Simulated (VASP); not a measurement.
# Hf3WSe2 (an interface model) in VASP: single point with PBEsol+D4

Aim: the single point of Hf3WSe2 (an interface model) with PBEsol+D4.

Program: VASP 6.6.1. These are calculated values, not measurements. Logs are shortened: lines on timing, memory, paths and dates and some standing lists are left out, and cuts for length are marked.

## Step 1: The cell of the first run

The cell holds layers of an interface, 6 atoms: a = 3.250 Å, b = 3.250 Å, c = 25.235 Å, α = 90.00°, β = 90.00°, γ = 120.00°.

## Step 2: Single point, PBEsol+D4

File INCAR:

```
PREC = Accurate
ENCUT = 400
EDIFF = 1E-6
ISMEAR = 1
SIGMA = 0.1
LREAL = F
LASPH = T
NELM = 120
ALGO = Normal
ISIF = 2
LWAVE = F
LCHARG = F
LDIPOL = T
IDIPOL = 3
DIPOL = 0.5 0.5 0.507
GGA = PS
IVDW = 13
NBANDS = 37
GGA_COMPAT = F
NELMDL = -8
```

File KPOINTS:

```
regular mesh
0
Gamma
  12 12 1
```

File POSCAR:

```
Hf3WSe2
1.0
    3.2499138488      0.0000000000      0.0000000000
   -1.6249569244      2.8145079532      0.0000000000
    0.0000000000      0.0000000000     25.2352403944
Hf Se W
3 2 1
Direct
    0.6666666667      0.3333333333      0.2773898679
    0.3333333333      0.6666666667      0.3699102004
    0.6666666667      0.3333333333      0.4663351363
    0.6666666667      0.3333333333      0.5751334570
    0.6666666667      0.3333333333      0.7093052193
    0.0000000000      1.0000000000      0.6429327583
```

Potentials or basis: VASP PAW PBE potentials, release 64 (Hf_pv, Se, W_sv).

Run with:

```bash
$ cat potpaw_PBE.64/Hf_pv/POTCAR potpaw_PBE.64/Se/POTCAR potpaw_PBE.64/W_sv/POTCAR > POTCAR
$ mpirun -np 1 vasp_std > vasp.out
```

OUTCAR:

```text
PREC = Accurate
   ENCUT = 400
   EDIFF = 1E-6
   ISMEAR = 1
   LREAL = F
   LASPH = T
   NELM = 120
   ISIF = 2
   GGA = PS
   IVDW = 13
   NELMDL = -8

 ion  position               nearest neighbor table
   1  0.667  0.333  0.277-   2 3.00   2 3.00   2 3.00
   2  0.333  0.667  0.370-   1 3.00   1 3.00   1 3.00   3 3.07   3 3.07   3 3.07
   3  0.667  0.333  0.466-   4 2.75   2 3.07   2 3.07   2 3.07
   4  0.667  0.333  0.575-   6 2.54   6 2.54   6 2.54   3 2.75
   5  0.667  0.333  0.709-   6 2.52   6 2.52   6 2.52
   6  0.000  0.000  0.643-   5 2.52   5 2.52   5 2.52   4 2.54   4 2.54   4 2.54

  LATTYP: Found a hexagonal cell.
 ALAT       =     3.2499138488
 C/A-ratio  =     7.7648951844

  Lattice vectors:

 A1 = (   3.2499138488,   0.0000000000,   0.0000000000)
 A2 = (  -1.6249569244,   2.8145079532,   0.0000000000)
 A3 = (   0.0000000000,   0.0000000000,  25.2352403944)

Analysis of symmetry for initial positions (statically):
=====================================================================
 Subroutine PRICEL returns:
 Original cell was already a primitive cell.

 Routine SETGRP: Setting up the symmetry group for a
 hexagonal supercell.

 Subroutine GETGRP returns: Found  6 space group operations
 (whereof  6 operations were pure point group operations)
 out of a pool of 24 trial point group operations.

The static configuration has the point symmetry C_3v.

Analysis of symmetry for dynamics (positions and initial velocities):
=====================================================================
 Subroutine PRICEL returns:
 Original cell was already a primitive cell.

 Routine SETGRP: Setting up the symmetry group for a
 hexagonal supercell.

 Subroutine GETGRP returns: Found  6 space group operations
 (whereof  6 operations were pure point group operations)
 out of a pool of 24 trial point group operations.

The dynamic configuration has the point symmetry C_3v.

 Subroutine INISYM returns: Found  6 space group operations
 (whereof  6 operations are pure point group operations),
 and found     1 'primitive' translations

----------------------------------------------------------------------------------------

                                     Primitive cell

  volume of cell :     230.8244

  direct lattice vectors                    reciprocal lattice vectors
     3.249913849  0.000000000  0.000000000     0.307700464  0.177650946  0.000000000
    -1.624956924  2.814507953  0.000000000     0.000000000  0.355301892  0.000000000
     0.000000000  0.000000000 25.235240394     0.000000000  0.000000000  0.039627124

  length of vectors
     3.249913849  3.249913849 25.235240394     0.355301892  0.355301892  0.039627124

  position of ions in fractional coordinates (direct lattice)
     0.666666667  0.333333333  0.277389868
     0.333333333  0.666666667  0.369910200
     0.666666667  0.333333333  0.466335136
     0.666666667  0.333333333  0.575133457
     0.666666667  0.333333333  0.709305219
     0.000000000  0.000000000  0.642932758

  ion indices of the primitive-cell ions
   primitive index   ion index
                 1           1
                 2           2
                 3           3
                 4           4
                 5           5
                 6           6

----------------------------------------------------------------------------------------

 KPOINTS: regular mesh

Automatic generation of k-mesh.
 Grid dimensions read from file:
 generate k-points for:   12   12    1

 Generating k-lattice:

  Cartesian coordinates                     Fractional coordinates (reciprocal lattice)
     0.025641705  0.014804245  0.000000000     0.083333333  0.000000000  0.000000000
     0.000000000  0.029608491  0.000000000     0.000000000  0.083333333  0.000000000
     0.000000000  0.000000000  0.039627124     0.000000000  0.000000000  1.000000000

  Length of vectors
     0.029608491  0.029608491  0.039627124

  Shift w.r.t. Gamma in fractional coordinates (k-lattice)
     0.000000000  0.000000000  0.000000000

 Subroutine IBZKPT returns following result:
 ===========================================

 Found     19 irreducible k-points:

 Following reciprocal coordinates:
            Coordinates               Weight
  0.000000  0.000000  0.000000      1.000000
  0.083333  0.000000  0.000000      6.000000
  0.166667  0.000000  0.000000      6.000000
  0.250000  0.000000  0.000000      6.000000
  0.333333  0.000000  0.000000      6.000000
  0.416667  0.000000  0.000000      6.000000
[... 11 lines left out ...]
  0.333333  0.250000  0.000000     12.000000
  0.333333  0.333333  0.000000      2.000000
   k-points           NKPTS =     19   k-points in BZ     NKDIM =     19   number of bands    NBANDS=     37
   number of dos      NEDOS =    301   number of ions     NIONS =      6
   total plane-waves  NPLWV =  96768
   dimension x,y,z NGX =    24 NGY =   24 NGZ =  168
   dimension x,y,z NGXF=    48 NGYF=   48 NGZF=  336
   ions per type =               3   2   1
   NGX,Y,Z   is equivalent  to a cutoff of  12.28, 12.28, 11.07 a.u.
   NGXF,Y,Z  is equivalent  to a cutoff of  24.55, 24.55, 22.14 a.u.
 SYSTEM =  unknown system
   PREC   = accura    normal or accurate (medium, high low for compatibility)
   ISTART =      0    job   : 0-new  1-cont  2-samecut
   ICHARG =      2    charge: 1-file 2-atom 10-const
   ISPIN  =      1    spin polarized calculation?
   LNONCOLLINEAR =      F non collinear calculations
   LSORBIT =      F    spin-orbit coupling
   LASPH  =      T    aspherical Exc in radial PAW
   ENCUT  =  400.0 eV  29.40 Ry    5.42 a.u.   5.30  5.30 41.15*2*pi/ulx,y,z
   NELM   =    120;   NELMIN=  2; NELMDL= -8     # of ELM steps
   EDIFF  = 0.1E-05   stopping-criterion for ELM
   LREAL  =      F    real-space projection
   EDIFFG = 0.1E-04   stopping-criterion for IOM
   NSW    =      0    number of steps for IOM
   IBRION =     -1    ionic relax: 0-MD 1-quasi-New 2-CG
   NFREE  =      0    steps in history (QN), initial steepest desc. (CG)
   ISIF   =      2    stress and relaxation
   ISYM   =      2    0-nonsym 1-usesym 2-fastsym
   POTIM  = 0.5000    time-step for ionic-motion
   TEBEG  =    0.0;   TEEND  =   0.0 temperature during run
   PSTRESS=    0.0 pullay stress
   NELECT =      56.0000    total number of electrons
   NUPDOWN=      -1.0000    fix difference up-down
   EMIN   =  10.00;   EMAX   =-10.00  energy-range for DOS
   EFERMI =   0.00;   METHOD = LEGACY
   ISMEAR =     1;   SIGMA  =   0.10  broadening in eV -4-tet -1-fermi 0-gaus
   EFERMI_NEDOS =   21; number of points for ismear=-14 and -15
   IALGO  =     38    algorithm
   IMIX   =      4    mixing-type and parameters
     AMIX     =   0.40;   BMIX     =  1.00
     AMIX_MAG =   1.60;   BMIX_MAG =  1.00
  volume/ion in A,a.u.               =      38.47       259.61
  Fermi-wavevector in a.u.,A,eV,Ry     =   1.021042  1.929489 14.184436  1.042527
  Thomas-Fermi vector in A             =   2.154645
   LORBIT       =      0    0 simple, 1 ext, 2 COOP (PROOUT), +10 PAW based schemes
   GGA     = PS    functional components
   LHFCALC =     F    Hartree Fock is set to
   AEXX    =    0.0000 exact exchange contribution
   IVDW    =    13    specifies the selected vdW correction
   LEPSILON=     F    determine dielectric tensor
   LRPA    =     F    only Hartree local field effects (RPA)
 non-spin polarized calculation
 Methfessel and Paxton  Order N= 1 SIGMA  =   0.10
  energy-cutoff  :      400.00
  volume of cell :      230.82
 maximum number of plane-waves:      4225
 NGX is ok and might be reduce to    24
   NGX = 11   NGY = 11   NGZ = 83

 dipolmoment           0.000000      0.000000      0.006377 electrons x Angstroem

 number of electron      55.9999997 magnetization

 dipolmoment           0.000000      0.000000     -0.014132 electrons x Angstroem

 Free energy of the ion-electron system (eV)
  ---------------------------------------------------
  ext. energy  EPLUGINS =         0.00000000
  ---------------------------------------------------
  free energy    TOTEN  =       -53.07435678 eV

  energy without entropy =      -53.07089341  energy(sigma->0) =      -53.07320233

 E-fermi :   1.3109     XC(G=0):  -6.7482

 val. band max:        1.3104083757   @ k =   0.4167   0.0833   0.0000
 cond. band min:       1.3115247342   @ k =   0.3333   0.3333   0.0000
 fundamental gap:      0.0011163585
 Fermi energy:         1.3109163752

 k-point     1 :       0.0000    0.0000    0.0000
  band No.  band energies     occupation
      1     -73.5511      2.00000
      2     -37.8143      2.00000
      3     -37.6748      2.00000
      4     -37.6748      2.00000
      5     -29.6769      2.00000
      6     -29.4713      2.00000
[... 29 lines left out ...]
     36       3.1507     -0.00000
     37       3.5629      0.00000

 k-point     2 :       0.0833    0.0000    0.0000
  band No.  band energies     occupation
      1     -73.5503      2.00000
      2     -37.8108      2.00000
      3     -37.6931      2.00000
      4     -37.6791      2.00000
      5     -29.6659      2.00000
      6     -29.4707      2.00000
[... 29 lines left out ...]
     36       3.2824     -0.00000
     37       3.3680      0.00000

 k-point     3 :       0.1667    0.0000    0.0000
  band No.  band energies     occupation
      1     -73.5480      2.00000
      2     -37.8013      2.00000
      3     -37.7426      2.00000
      4     -37.6907      2.00000
      5     -29.6365      2.00000
      6     -29.4707      2.00000
[... 29 lines left out ...]
     36       3.4340      0.00000
     37       3.7000      0.00000
[... 561 lines left out ...]
 k-point    18 :       0.3333    0.2500    0.0000
  band No.  band energies     occupation
      1     -73.5375      2.00000
      2     -37.8950      2.00000
      3     -37.8151      2.00000
      4     -37.7573      2.00000
      5     -29.5717      2.00000
      6     -29.5370      2.00000
[... 29 lines left out ...]
     36       3.9426      0.00000
     37       4.9162      0.00000

 k-point    19 :       0.3333    0.3333    0.0000
  band No.  band energies     occupation
      1     -73.5371      2.00000
      2     -37.8738      2.00000
      3     -37.8475      2.00000
      4     -37.7555      2.00000
      5     -29.5326      2.00000
      6     -29.5292      2.00000
[... 29 lines left out ...]
     36       4.0805      0.00000
     37       5.1529      0.00000

------------------------ aborting loop because EDIFF is reached ----------------------------------------

 vacuum level on the upper side and lower side of the slab       (xc-potential included)        -0.336        -0.107

  DFT-D4 for vdW energy calculation

  Edisp (eV):   -1.00499

  FORCE on cell =-STRESS in cart. coord.  units (eV):
  Direction    XX          YY          ZZ          XY          YZ          ZX
  --------------------------------------------------------------------------------------
  -------------------------------------------------------------------------------------
  Total      -4.92142    -4.92142    -0.03751     0.00000    -0.00000    -0.00000
  in kB     -34.16012   -34.16012    -0.26037     0.00000    -0.00000    -0.00000
  external pressure =      -22.86 kB  Pullay stress =        0.00 kB

 VOLUME and BASIS-vectors are now :
 -----------------------------------------------------------------------------
  energy-cutoff  :      400.00
  volume of cell :      230.82
      direct lattice vectors                 reciprocal lattice vectors
     3.249913849  0.000000000  0.000000000     0.307700464  0.177650946  0.000000000
    -1.624956924  2.814507953  0.000000000     0.000000000  0.355301892  0.000000000
     0.000000000  0.000000000 25.235240394     0.000000000  0.000000000  0.039627124

 POSITION                                       TOTAL-FORCE (eV/Angst)
 -----------------------------------------------------------------------------------
      1.62496      0.93817      7.00000         0.000000     -0.000000      0.037185
     -0.00000      1.87634      9.33477         0.000000     -0.000000     -0.013594
      1.62496      0.93817     11.76808         0.000000     -0.000000     -0.018415
      1.62496      0.93817     14.51363         0.000000      0.000000     -0.060518
      1.62496      0.93817     17.89949        -0.000000      0.000000      0.058177
      0.00000      0.00000     16.22456        -0.000000      0.000000     -0.002835
 -----------------------------------------------------------------------------------
    total drift:                               -0.000000      0.000000      0.000575

  FREE ENERGIE OF THE ION-ELECTRON SYSTEM (eV)
  ---------------------------------------------------
  free  energy   TOTEN  =       -54.0793476652 eV

  energy  without entropy=      -54.0758842987  energy(sigma->0) =      -54.07819321

 vacuum level on the upper side and lower side of the slab         5.316         5.539
```

Run time: 15 min. Hardware: 1 thread of AMD EPYC (Zen 3), shared host; peak memory 0.34 GiB.

What came out:

* Free energy: -54.0793 eV
* Largest force: 0.061 eV/Å
* Band gap on the k mesh: zero (bands 28 and 29 overlap by 1.29 eV)
* Dispersion energy per atom: -0.167 eV

Forces on the atoms (eV/Å):
```
Hf   0.000  0.000  0.037
Hf   0.000  0.000 -0.014
Hf   0.000  0.000 -0.018
Se   0.000  0.000 -0.061
Se   0.000  0.000  0.058
W    0.000  0.000 -0.003
```

Caveat: the PAW data sets were made with another functional, which shifts forces and pressure a little; spin-orbit coupling is left out, which moves the levels of the heavy elements.
